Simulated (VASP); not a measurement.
Input of a VASP 6.6.1 run:

The input POSCAR:

```
BN
1.0
   -0.0060160848      1.7988093648      1.7988093648
    1.7988093648     -0.0060160848      1.7988093648
    1.7988093648      1.7988093648     -0.0060160848
B N
1 1
Direct
    0.0000000000      0.0000000000      0.0000000000
    0.2500000000      0.2500000000      0.2500000000
```

File INCAR.step1:

```
  ALGO = Normal
  EDIFF = 1E-5
  ENCUT = 1460
  GGA = PE
  GGA_COMPAT = False
  ISMEAR = 0
  LASPH = True
  LCHARG = False
  LREAL = False
  LWAVE = True
  NBANDS = 11
  NELM = 120
  PREC = Accurate
  SIGMA = 0.01
```

File INCAR.step2:

```
  ALGO = Normal
  EDIFF = 1E-6
  ENCUT = 1460
  GGA_COMPAT = False
  ISIF = 2
  ISMEAR = 0
  ISTART = 1
  LASPH = True
  LCHARG = False
  LMIXTAU = True
  LREAL = False
  LWAVE = False
  METAGGA = R2SCAN
  NBANDS = 11
  NELM = 120
  PREC = Accurate
  SIGMA = 0.01
```

The input KPOINTS:

```
k-points
0
Gamma
  12 12 12
```

Potentials or basis: VASP PAW PBE potentials, release 64 (B_h, N_h).

Launch:

```console
$ cat potpaw_PBE.64/B_h/POTCAR potpaw_PBE.64/N_h/POTCAR > POTCAR
$ cp INCAR.step1 INCAR
$ mpirun -np 1 vasp_std > vasp.out
$ cp INCAR.step2 INCAR
$ mpirun -np 1 vasp_std > vasp.out
```

Question: What does it give for the pressure?

Answer: 1.5 GPa.

Question: Estimate the band gap on the k mesh.

Answer: 4.99 eV (least direct gap 9.54 eV).

Question: What does it give for the largest force?

Answer: 0.007 eV/Å.

Forces on the atoms (eV/Å):
```
B   -0.004 -0.004 -0.004
N    0.004  0.004  0.004
```

Caveat: the cell differs from its parent crystal (strain along [111] -0.5%); the PAW data sets were made with another functional, which shifts forces and pressure a little. A k mesh can miss the band edges.

Run time: the r2SCAN single point behind this (2 atoms in its input) took 2.8 min on one MPI rank of Intel Xeon Platinum 8375C (Ice Lake). The host was shared, so the time is rough.
